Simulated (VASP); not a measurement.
Here is a VASP 6.6.1 calculation.

Contents of INCAR:

```
ALGO = Normal
EDIFF = 1E-6
ENCUT = 600
GGA = PS
GGA_COMPAT = F
ISIF = 2
ISMEAR = 0
LASPH = T
LCHARG = F
LREAL = F
LWAVE = F
NBANDS = 19
NELM = 120
PREC = Accurate
SIGMA = 0.05
```

Contents of KPOINTS:

```
k-points
0
Gamma
  8 8 8
```

File POSCAR:

```
CaF2
1.0
    3.6323212507      0.0000000000      0.0000000000
    0.0000000000      3.6323212507      0.0000000000
    0.0000000000      0.0000000000      3.2212026079
Ca F
1 2
Direct
    0.0000000000      0.0000000000      0.5000000000
    0.0000000000      0.5000000000      0.0000000000
    0.5000000000      0.0000000000      0.0000000000
```

Potentials or basis: VASP PAW PBE potentials, release 64 (Ca_sv, F).

Command:

```sh
$ cat potpaw_PBE.64/Ca_sv/POTCAR potpaw_PBE.64/F/POTCAR > POTCAR
$ mpirun -np 1 vasp_std > vasp.out
```

(1) Estimate the pressure.

(2) Predict the band gap on the k mesh.

Results:

(1) -4.2 GPa.

(2) 4.50 eV, indirect (least direct gap 5.07 eV).

Caveat: the PAW data sets were made with another functional, which shifts forces and pressure a little.

The PBEsol single point behind this (3 atoms in its input) took 57 s of wall time on one MPI rank of AMD EPYC 9R45 (Zen 5). The host was shared, so the time is rough.
